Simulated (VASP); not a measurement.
# ZnO (P4_2/mnm) in VASP: a series of runs, part 2 of 2

VASP 6.6.1. Earlier steps stand in the parts before.

## (3) Relaxation of cell and atoms, PBE+D4

Input file INCAR:

```
SYSTEM = ZnO
PREC = Accurate ; ENCUT = 600
EDIFF = 1E-7 ; ISMEAR = 0
SIGMA = 0.02 ; LREAL = .False.
LASPH = .True. ; NELM = 100
ALGO = Normal ; ISIF = 3
LWAVE = .False. ; LCHARG = .False.
GGA = PE ; IVDW = 13
IBRION = 2 ; NSW = 100
EDIFFG = -0.005
```

Input file KPOINTS:

```
Automatic mesh
0
Gamma
  6 6 8
  0.5 0.5 0.5
```

Input file POSCAR:

```
ZnO
1.0
    5.5175700700      0.0000000000      0.0000000000
    0.0000000000      5.5175700700      0.0000000000
    0.0000000000      0.0000000000      3.2587787700
Zn O
4 4
Direct
    0.1819728400      0.1819728400      0.5000000000
    0.8180271600      0.8180271600      0.5000000000
    0.6819728400      0.3180271600      0.0000000000
    0.3180271600      0.6819728400      0.0000000000
    0.8172472300      0.1827527700      0.5000000000
    0.1827527700      0.8172472300      0.5000000000
    0.6827527700      0.6827527700      0.0000000000
    0.3172472300      0.3172472300      0.0000000000
```

Potentials or basis: VASP PAW PBE potentials, release 64 (Zn, O).

Command:

```console
$ cat potpaw_PBE.64/Zn/POTCAR potpaw_PBE.64/O/POTCAR > POTCAR
$ mpirun -np 1 vasp_std > vasp.out
```

OUTCAR:

```text
SYSTEM = ZnO
   PREC = Accurate
   ENCUT = 600
   EDIFF = 1E-7
   ISMEAR = 0
   LREAL = .False.
   LASPH = .True.
   NELM = 100
   ISIF = 3
   GGA = PE
   IVDW = 13
   IBRION = 2
   NSW = 100
   EDIFFG = -0.005

 ion  position               nearest neighbor table
   1  0.182  0.182  0.500-   8 1.94   8 1.94   5 2.01   6 2.01   2 2.84
   2  0.818  0.818  0.500-   7 1.94   7 1.94   5 2.01   6 2.01   1 2.84
   3  0.682  0.318  0.000-   5 1.94   5 1.94   8 2.01   7 2.01   4 2.84
   4  0.318  0.682  0.000-   6 1.94   6 1.94   8 2.01   7 2.01   3 2.84
   5  0.817  0.183  0.500-   3 1.94   3 1.94   1 2.01   2 2.01
   6  0.183  0.817  0.500-   4 1.94   4 1.94   1 2.01   2 2.01
   7  0.683  0.683  0.000-   2 1.94   2 1.94   4 2.01   3 2.01
   8  0.317  0.317  0.000-   1 1.94   1 1.94   4 2.01   3 2.01

  LATTYP: Found a simple tetragonal cell.
 ALAT       =     5.5175700700
 C/A-ratio  =     0.5906184659

  Lattice vectors:

 A1 = (   5.5175700700,   0.0000000000,   0.0000000000)
 A2 = (   0.0000000000,   5.5175700700,   0.0000000000)
 A3 = (   0.0000000000,   0.0000000000,   3.2587787700)

Analysis of symmetry for initial positions (statically):
=====================================================================
 Subroutine PRICEL returns:
 Original cell was already a primitive cell.

 Routine SETGRP: Setting up the symmetry group for a
 simple tetragonal supercell.

 Subroutine GETGRP returns: Found 16 space group operations
 (whereof  8 operations were pure point group operations)
 out of a pool of 16 trial point group operations.

[... 155 lines left out ...]
   IVDW    =    13    specifies the selected vdW correction
   LEPSILON=     F    determine dielectric tensor
   LRPA    =     F    only Hartree local field effects (RPA)
 conjugate gradient relaxation of ions
 non-spin polarized calculation
 Gauss-broadening in eV      SIGMA  =   0.02
  energy-cutoff  :      600.00
  volume of cell :       99.21
 maximum number of plane-waves:      3337
 NGX is ok and might be reduce to    48

--------------------------------------- Ionic step        1  -------------------------------------------

 number of electron      72.0000031 magnetization

 Free energy of the ion-electron system (eV)
  ---------------------------------------------------
  ext. energy  EPLUGINS =         0.00000000
  ---------------------------------------------------
  free energy    TOTEN  =       -35.46105320 eV

  energy without entropy =      -35.46105320  energy(sigma->0) =      -35.46105320

------------------------ aborting loop because EDIFF is reached ----------------------------------------

  DFT-D4 for vdW energy calculation

  Edisp (eV):   -1.82714
[... 359 lines left out ...]
--------------------------------------- Ionic step        9  -------------------------------------------

 number of electron      72.0000012 magnetization

 Free energy of the ion-electron system (eV)
  ---------------------------------------------------
  ext. energy  EPLUGINS =         0.00000000
  ---------------------------------------------------
  free energy    TOTEN  =       -35.51540323 eV

  energy without entropy =      -35.51540323  energy(sigma->0) =      -35.51540323

 E-fermi :   0.8747     XC(G=0): -10.5182

 val. band max:        0.7117739186   @ k =   0.0833   0.0833   0.0625
 cond. band min:       2.1312329095   @ k =   0.0833   0.0833   0.0625
 fundamental gap:      1.4194589909
 Fermi energy:         0.8746532926

 k-point     1 :       0.0833    0.0833    0.0625
  band No.  band energies     occupation
      1     -17.1052      2.00000
      2     -16.4843      2.00000
      3     -16.4472      2.00000
      4     -16.3455      2.00000
      5      -5.3204      2.00000
      6      -5.1631      2.00000
[... 1132 lines left out ...]
  FREE ENERGIE OF THE ION-ELECTRON SYSTEM (eV)
  ---------------------------------------------------
  free  energy   TOTEN  =       -37.3044171077 eV

  energy  without entropy=      -37.3044171077  energy(sigma->0) =      -37.30441711

 reached required accuracy - stopping structural energy minimisation
```

Run time: 6.9 min. Hardware: 1 thread of Intel Xeon 6975P-C (Granite Rapids), shared host; peak memory 0.29 GiB.

Results:

| Quantity | Value |
| --- | --- |
| Free energy | -37.3044 eV |
| Relaxed volume | 12.64 Å³/atom |
| Relaxed cell | a = 5.554 Å, b = 5.554 Å, c = 3.279 Å, α = 90.00°, β = 90.00°, γ = 90.00° |
| Space group after relaxing (to 0.1 Å) | P4_2/mnm (No. 136) |
| Energy gained by relaxing | 2.0 meV/atom |
| Ionic steps | 9 |
| Pressure after relaxing | 0.0 GPa |
| Largest force after relaxing | 0.003 eV/Å |
| Band gap on the k mesh | 1.42 eV |
| Dispersion energy per atom | -0.224 eV |

Forces in eV/Å, atoms in the order of the input:
```
Zn   0.000  0.000  0.000
Zn   0.000  0.000  0.000
Zn   0.000  0.000  0.000
Zn   0.000  0.000  0.000
O    0.002 -0.002  0.000
O   -0.002  0.002  0.000
O   -0.002 -0.002  0.000
O    0.002  0.002  0.000
```

Step by step:
```tsv
step	energy change (eV)	largest force (eV/Å)	pressure (GPa)	volume (Å³)
1	0.0000	0.0385	2.67	99.21
2	-0.0118	0.0150	-1.29	102.21
3	-0.0161	0.0127	0.01	101.16
4	-0.0161	0.0122	-0.05	101.20
5	-0.0161	0.0128	0.04	101.15
6	-0.0161	0.0128	0.02	101.15
7	-0.0161	0.0139	0.03	101.14
8	-0.0162	0.0092	0.04	101.15
9	-0.0162	0.0032	0.03	101.16
```

Final structure:
```
CELL_PARAMETERS angstrom
5.55400 0.00000 0.00000
0.00000 5.55400 0.00000
0.00000 0.00000 3.27943
ATOMIC_POSITIONS crystal
Zn 0.18232 0.18232 0.50000
Zn 0.81768 0.81768 0.50000
Zn 0.68232 0.31768 0.00000
Zn 0.31768 0.68232 0.00000
O 0.81746 0.18254 0.50000
O 0.18254 0.81746 0.50000
O 0.68254 0.68254 0.00000
O 0.31746 0.31746 0.00000
```

Levels at points of the mesh, in eV from the valence-band top:
| k point | band 32 | band 33 | band 34 | band 35 | band 36 | band 37 | band 38 | band 39 | band 40 | band 41 |
| --- | --- | --- | --- | --- | --- | --- | --- | --- | --- | --- |
| (0.08, 0.08, 0.06) | -0.83 | -0.43 | -0.41 | -0.09 | 0.00 | 1.42 | 5.30 | 5.39 | 7.16 | 7.51 |

Caveat: a shifted mesh leaves out Γ, where band edges can lie. A k mesh can miss the band edges.
